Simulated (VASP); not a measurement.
# Al16CN16 (a cell with a defect) in VASP: notebook, part 2 of 2

VASP 6.6.1. Earlier steps stand in the parts before.

**4. Single point, PBE**

File INCAR:

```
SYSTEM = Al16CN16
PREC = Accurate
ENCUT = 520
EDIFF = 1E-6
ISMEAR = -1
SIGMA = 0.01
LREAL = Auto
LASPH = .True.
NELM = 120
ALGO = Normal
ISIF = 2
LWAVE = .False.
LCHARG = .False.
GGA = PE
NBANDS = 88
GGA_COMPAT = .False.
```

File KPOINTS:

```
regular mesh
0
Gamma
  1 1 1
  0 0 0
```

File POSCAR:

```
Al16CN16
1.0
    6.2595139100      0.0000000600      0.0000000000
   -3.1297570100      5.4208980300      0.0000000000
    0.0000000000      0.0000000000     10.0348065900
Al N C
16 16 1
Direct
    0.3885493498      0.1941796305      0.2598325116
    0.1603239575      0.3240101512      0.5017179908
    0.3423789944      0.1711679457      0.7453757014
    0.1699924068      0.3251830195      0.9904812724
    0.2805081187      0.6401153396      0.2582130484
    0.1603580117      0.8362557210      0.5017406120
    0.3255608524      0.6627781893      0.7474639329
    0.1699226099      0.8448275478      0.9904263636
    0.8173575416      0.1260909073      0.2491896558
    0.6787635950      0.3393500393      0.4988675123
    0.8304323339      0.1628272558      0.7487724783
    0.6805906516      0.3402908428      0.9959978710
    0.8173485531      0.6913478044      0.2492659901
    0.6538031189      0.8269845579      0.4999290176
    0.8303707234      0.6675131925      0.7486928555
    0.6632326519      0.8315952330      1.0020146288
    0.3459472483      0.1729602686      0.4454371851
    0.1811018912      0.3077327741      0.1849356022
    0.3543954241      0.1772339146      0.9350179215
    0.1635185511      0.3261472510      0.6922013830
    0.3101900114      0.6550750377      0.4478116205
    0.1816084045      0.8732813203      0.1848180115
    0.3240318653      0.6620705574      0.9361856570
    0.1635334138      0.8373073917      0.6921917167
    0.8302901527      0.1567219943      0.4404126737
    0.7122800812      0.3562359865      0.1949852229
    0.8331339436      0.1650005119      0.9406425441
    0.6759305782      0.3378718709      0.6871329246
    0.8302097835      0.6735662486      0.4405327557
    0.5851701088      0.7925664606      0.1905438817
    0.8329880450      0.6680477902      0.9405126960
    0.6577177435      0.8288916220      0.6909642889
    0.0365720097      0.0178723151      0.1627610842
```

Potentials or basis: VASP PAW PBE potentials, release 64 (Al, N, C).

Started as:

```
> cat potpaw_PBE.64/Al/POTCAR potpaw_PBE.64/N/POTCAR potpaw_PBE.64/C/POTCAR > POTCAR
> mpirun -np 1 vasp_gam > vasp.out
```

OUTCAR:

```text
SYSTEM = Al16CN16
   PREC = Accurate
   ENCUT = 520
   EDIFF = 1E-6
   ISMEAR = -1
   LREAL = Auto
   LASPH = .True.
   NELM = 120
   ISIF = 2
   GGA = PE

 ion  position               nearest neighbor table
   1  0.389  0.194  0.260-  26 1.87  17 1.88  22 1.92  18 1.92  33 2.14  10 2.87   9 2.92  13 2.92
                            12 3.08   6 3.12   2 3.12   5 3.18   5 3.18   8 3.31   4 3.31
   2  0.160  0.324  0.502-  21 1.88  25 1.89  20 1.91  17 1.91   5 2.99   3 3.05   6 3.05  11 3.06
                            10 3.06   7 3.07  14 3.12   1 3.12  14 3.14   9 3.15  10 3.20   6 3.21
   3  0.342  0.171  0.745-  20 1.89  24 1.89  28 1.90  19 1.90   8 3.03   4 3.03   6 3.05   2 3.05
[... 363 lines left out ...]
  in kB       93.0034059     48.5740217    -39.7150476     38.2315630     -3.4994641     -6.0439358
  external PRESSURE =      33.9541267 kB  Pullay stress =       0.0000000 kB

 VOLUME and BASIS-vectors are now :
 -----------------------------------------------------------------------------
  energy-cutoff  :      520.00
  volume of cell :      340.50
      direct lattice vectors                 reciprocal lattice vectors
     6.259513910  0.000000060  0.000000000     0.159756813  0.092235641  0.000000000
    -3.129757010  5.420898030  0.000000000    -0.000000002  0.184471279  0.000000000
     0.000000000  0.000000000 10.034806590     0.000000000  0.000000000  0.099653141

 POSITION                                       TOTAL-FORCE (eV/Angst)
 -----------------------------------------------------------------------------------
      1.82440      1.05263      2.60737        -0.018713     -0.007932     -0.010613
     -0.01052      1.75643      5.03464         0.000330      0.003939      0.009120
      1.60741      0.92788      7.47970         0.001820      0.000007      0.001200
      0.04633      1.76278      9.93929        -0.000672      0.002645     -0.001352
     -0.24756      3.47000      2.59112        -0.013904     -0.000187     -0.010269
     -1.61351      4.53326      5.03487        -0.003386     -0.000633      0.005761
[... 25 lines left out ...]
      1.52276      4.49334      6.93369         0.002886     -0.001327     -0.001922
      0.17299      0.09688      1.63328        -0.005172      0.015518      0.005232
 -----------------------------------------------------------------------------------
    total drift:                                0.016197      0.012553     -0.009882

  FREE ENERGIE OF THE ION-ELECTRON SYSTEM (eV)
  ---------------------------------------------------
  free  energy   TOTEN  =      -231.0395235832 eV

  energy  without entropy=     -231.0395235832  energy(sigma->0) =     -231.03952358
```

stdout:

```text
POSCAR found type information on POSCAR AlN C
 POSCAR found :  3 types and      33 ions
 scaLAPACK will be used
 LDA part: xc-table for (Slater+PW92), standard interpolation
 POSCAR, INCAR and KPOINTS ok, starting setup
 FFT: planning ... GRIDC
 FFT: planning ... GRID_SOFT
 FFT: planning ... GRID
 WAVECAR not read
 entering main loop
```

Run time: 74 s. Hardware: 1 thread of Intel Xeon 8481C, shared host; peak memory 0.41 GiB.

What came out:

```
Free energy            : -231.0395 eV
Pressure               : 3.4 GPa
Largest force          : 0.023 eV/Å
Band gap on the k mesh : 2.11 eV
```

Forces in eV/Å, atoms in the order of the input:
```
Al  -0.019 -0.008 -0.011
Al   0.000  0.004  0.009
Al   0.002  0.000  0.001
Al  -0.001  0.003 -0.001
Al  -0.014  0.000 -0.010
Al  -0.003 -0.001  0.006
Al  -0.004 -0.004 -0.006
Al   0.000 -0.003  0.000
Al   0.015 -0.001 -0.004
Al   0.003  0.004  0.004
Al   0.003  0.005 -0.001
Al  -0.004  0.002 -0.010
Al   0.003 -0.001  0.003
Al   0.000 -0.007  0.002
Al   0.006  0.000  0.000
Al   0.003  0.001  0.003
N    0.003 -0.003 -0.001
N   -0.006  0.015 -0.001
N    0.001 -0.001  0.007
N    0.003 -0.001 -0.002
N    0.004  0.000 -0.002
N    0.009 -0.017  0.011
N    0.006 -0.003  0.011
N   -0.004  0.004  0.000
N   -0.007  0.000 -0.001
N    0.003 -0.001 -0.004
N   -0.001 -0.008  0.002
N   -0.005  0.002  0.003
N    0.004 -0.003 -0.006
N   -0.002  0.005 -0.011
N    0.002  0.004  0.005
N    0.003 -0.001 -0.002
C   -0.005  0.016  0.005
```

Stress tensor (GPa, compression positive):
```
 9.30  3.82 -0.60
 3.82  4.86 -0.35
-0.60 -0.35 -3.97
```

Caveat: the k points lie up to 1.16 Å⁻¹ apart.

**5. Summary**

```csv
cell,gap on the mesh (eV),pressure (GPa),largest force (eV/Å)
"as given, atomic positions A",2.11,3.4,0.03
"as given, atomic positions B",2.20,5.8,0.05
"as given, atomic positions C",2.11,3.4,0.02
```

Alike in all rows: task single point; level PBE; potentials or basis VASP PAW PBE potentials, release 64 (Al, N, C); no spin polarisation; k mesh 1 × 1 × 1; cutoff (eV) 520; smearing fermi-dirac 0.01 eV.

Caveats: all runs use coarse meshes.

Total energies depend on the potentials used, so only differences within one code and one set of settings carry meaning.
